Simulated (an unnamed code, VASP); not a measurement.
## Two plane-wave programs on CoO

Contents of INCAR:

```
SYSTEM = CoO
PREC = Accurate ; ENCUT = 520
EDIFF = 1E-6 ; ISMEAR = -1
SIGMA = 0.05 ; LREAL = .False.
LASPH = .True. ; NELM = 150
ALGO = Normal ; ISIF = 2
LWAVE = .False. ; LCHARG = .True.
ISPIN = 2 ; MAGMOM = 1 0
LORBIT = 11 ; NUPDOWN = 1.0
LMAXMIX = 4 ; GGA = PE
LELF = .True. ; LVHAR = .True.
NBANDS = 18
```

KPOINTS

```
Automatic mesh
0
Gamma
  10 10 10
  0 0 0
```

The input POSCAR:

```
CoO
1.0
   -1.5080000000      1.5080000000      2.1072475377
    1.5080000000     -1.5080000000      2.1072475377
    1.5080000000      1.5080000000     -2.1072475377
Co O
1 1
Direct
    0.0000000000      0.0000000000      0.0000000000
    0.5000000000      0.5000000000      0.0000000000
```

File input.yaml:

```yaml
crystal:
  lattice:
    - [-1.508, 1.508, 2.1072475377]
    - [1.508, -1.508, 2.1072475377]
    - [1.508, 1.508, -2.1072475377]
  atoms:
    - { symbol: Co, position: [0.0, 0.0, 0.0], spin: 1.0 }
    - { symbol: O, position: [0.5, 0.5, 0.0] }
hamiltonian:
  xc: pbe
  pseudopotentials: { kind: paw }
magnetization:
  spin_polarized: true
  initial_magnetization: 1.0
  spin_locking: { lock_magnetization: hard }
kpoints:
  mp_grid: { grid: [10, 10, 10] }
scf:
  occupations: { method: fermi_dirac, width: 0.05 }
  lower_state_search: "off"
output:
  forces: true
  stress: true
  eigenvalues: true
```

Alike in both runs: task single point; functional PBE; k mesh 10 × 10 × 10; occupations fermi-dirac, width 0.05 eV; collinear spin; fixed moment 1 μB.

|  | VASP | unnamed code |
| --- | --- | --- |
| version | VASP 6.6.1 | unnamed code |
| potentials or method | VASP PAW PBE potentials, release 64 (Co, O) | unnamed-code PAW |
| plane-wave cutoff (eV) | 520 | 420 |
| valence electrons in the cell | 15 | 23 |

VASP gave:

```
pressure (GPa)                                                : -14.3
traceless stress, the component that is largest in VASP (GPa) : 0.91
net moment per atom (μB)                                      : 0.50
size of the moment on the site where the two differ most (μB) : 1.02
```

Estimate the unnamed code's values.

pressure (GPa): -13.9; traceless stress, the component that is largest in VASP (GPa): 0.86; net moment per atom (μB): 0.50; size of the moment on the site where the two differ most (μB): 0.96.

Site moments also hang on the region over which each program counts them. VASP's potentials hold 15 valence electrons a cell and the unnamed code's 23, so a difference there can come from the potentials and not from the codes.

Run times:

|  | VASP | unnamed code |
| --- | --- | --- |
| wall time | not given | 3.5 s |
| run on | 1 core | 2 threads |
| processor | Intel Xeon Platinum 8488C (Sapphire Rapids) | Arm Neoverse V1 |
| launch command | `mpirun -np 1 vasp_std > vasp.out` | `dft run input.yaml --threads 2 --pin off --max-ram 5632MiB --backend cpu --events-out ev --progress --plain --runs-dir out` |

Each run was timed once on a shared host, so it is rough. A run may also have computed things that aren't shown. The unnamed code was a development build. These times show the scale of the cost.
